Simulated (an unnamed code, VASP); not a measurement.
# CO2 in VASP and in the unnamed code

```
CELL_PARAMETERS angstrom
-2.20037 4.00573 3.73986
2.20037 -4.00573 3.73986
2.20037 4.00573 -3.73986
ATOMIC_POSITIONS crystal
C 0.92837 0.84353 0.08484
C 0.74131 0.15647 0.58484
C 0.07163 0.15647 0.91516
C 0.25869 0.84353 0.41516
O 0.14800 0.89800 0.25000
O 0.85200 0.10200 0.75000
O 0.77646 0.50000 0.77646
O 0.22354 0.00000 0.72354
O 0.22354 0.50000 0.22354
O 0.77646 0.00000 0.27646
O 0.00000 0.00000 0.00000
O 0.50000 0.00000 0.50000
```

Alike in both runs: functional r2SCAN; k mesh 6 × 6 × 6; occupations gaussian, width 0.1 eV; no spin polarisation.

The unnamed code relaxed the structure, and its values are those at the end. VASP's run is a single point on that final structure, the one shown.

|  | VASP | unnamed code |
| --- | --- | --- |
| version | VASP 6.6.1 | unnamed code |
| potentials or method | VASP PAW PBE potentials, release 64 (C, O) | scalar-relativistic, plane waves, PAW |
| plane-wave cutoff (eV) | 520 | 500 |
| valence electrons in the cell | 64 | 64 |

```csv
,VASP,unnamed code,unnamed code less VASP
gap on the k mesh at the Fermi level (eV),4.90,4.96,+0.055
least direct gap on the mesh (eV),4.91,4.96,+0.055
pressure (GPa),1.4,0.1,-1.32
rms of the force components (eV/Å),0.038,0.003,-0.0358
```

VASP's potentials were made for PBE, not for r2SCAN. The functional is the same, so the differences come from potentials, cutoffs and numerics.

Cost of the runs:

- unnamed code: 113 s of wall time on 2 threads of a virtual AMD Turin (Zen 5), started by `dft run input.yaml --threads 2 --pin off --max-ram 5120MiB --backend cpu --events-out ev --progress --plain --runs-dir out`.

Each time is that of a single run on a host shared with other jobs, which can slow it. The unnamed code's time covers its whole relaxation, of 7 steps. The unnamed code was a development build. These times show the scale of the cost.
